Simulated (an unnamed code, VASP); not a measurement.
P in VASP and in the unnamed code

The input POSCAR:

```
P
1.0
    4.6274949203     -0.0231374746      0.0000000000
   -0.0164593202      3.2918640400      0.0000000000
    0.0000000000      0.0000000000     27.8195791164
P
4
Direct
    0.0912423367     -0.0018576555      0.3789353132
    0.4087576633      0.5018576555      0.3789353132
    0.5912423367      0.4981423445      0.3040369173
    0.9087576633      0.0018576555      0.3040369173
```

File INCAR.step1:

```
SYSTEM = P
  PREC = Accurate
  ENCUT = 520
  ISMEAR = 0
  SIGMA = 0.01
  LREAL = .False.
  LASPH = .True.
  NELM = 80
  LDIPOL = .True.
  IDIPOL = 3
  DIPOL = 0.5 0.5 0.341
  NBANDS = 18
  GGA = PE
  ALGO = Normal
  EDIFF = 1E-4
  LWAVE = .True.
  LCHARG = .False.
```

INCAR.step2

```
SYSTEM = P
  PREC = Accurate
  ENCUT = 520
  EDIFF = 1E-6
  ISMEAR = 0
  SIGMA = 0.01
  LREAL = .False.
  LASPH = .True.
  NELM = 80
  ALGO = Normal
  ISIF = 2
  LWAVE = .False.
  LCHARG = .True.
  LDIPOL = .True.
  IDIPOL = 3
  DIPOL = 0.5 0.5 0.341
  METAGGA = R2SCAN
  LMIXTAU = .True.
  LELF = .True.
  LVHAR = .True.
  LVACPOTAV = .True.
  NBANDS = 18
  ISTART = 1
```

KPOINTS

```
regular mesh
0
Gamma
  6 8 1
  0 0 0
```

Input for the unnamed code:

```yaml
crystal:
  lattice:
    - [4.6274949203, -0.0231374746, 0.0]
    - [-0.0164593202, 3.29186404, 0.0]
    - [0.0, 0.0, 27.8195791164]
  atoms:
    - { symbol: P, position: [0.0912423367, -0.0018576555, 0.3789353132] }
    - { symbol: P, position: [0.4087576633, 0.5018576555, 0.3789353132] }
    - { symbol: P, position: [0.5912423367, 0.4981423445, 0.3040369173] }
    - { symbol: P, position: [0.9087576633, 0.0018576555, 0.3040369173] }
  periodic: [true, true, false]
kpoints:
  mp_grid: { grid: [6, 8, 1] }
  band_path:
    path:
      - [0.0, 0.0, 0.0]
      - [0.5, 0.0, 0.0]
      - [0.5, 0.5, 0.0]
      - [0.0, 0.5, 0.0]
      - [0.0, -0.049479, 0.0]
    npoints: 1
hamiltonian:
  xc: r2scan
scf:
  occupations: { method: fixed }
  n_extra_bands: 5
output:
  forces: true
  stress: true
  eigenvalues: true
```

Change from the starting cell: shear_xy strain -1.0%.

Alike in both runs: task single point; functional r2SCAN; k mesh 6 × 8 × 1; no spin polarisation.

|  | VASP | unnamed code |
| --- | --- | --- |
| version | VASP 6.6.1 | unnamed code |
| potentials or method | VASP PAW PBE potentials, release 64 (P) | plane waves, PAW |
| plane-wave cutoff (eV) | 520 | 500 |
| occupations | gaussian, width 0.01 eV | fixed |
| valence electrons in the cell | 20 | 20 |

|  | VASP | unnamed code | unnamed code less VASP |
| --- | --- | --- | --- |
| gap on the k mesh at the Fermi level (eV) | 1.12 | 1.09 | -0.028 |
| rms of the force components (eV/Å) | 0.056 | 0.001 | -0.0557 |

VASP's potentials were made for PBE, not for r2SCAN. Atom by atom the forces differ by 0.057 eV/Å (rms over components).

Run times:

|  | VASP | unnamed code |
| --- | --- | --- |
| wall time | not given | 12 s |
| run on | 1 core | 4 threads |
| processor | AMD EPYC 9R45 (Zen 5) | Arm Neoverse V1 |
| launch command | `mpirun -np 1 vasp_std > vasp.out` | `dft run input.yaml --threads 4 --pin off --max-ram 5529MiB --backend cpu --events-out ev --progress --plain --runs-dir out` |

Each run was timed once on a shared host, so it is rough. A time includes anything else that the run computed. The unnamed code was a development build. These times show the scale of the cost.
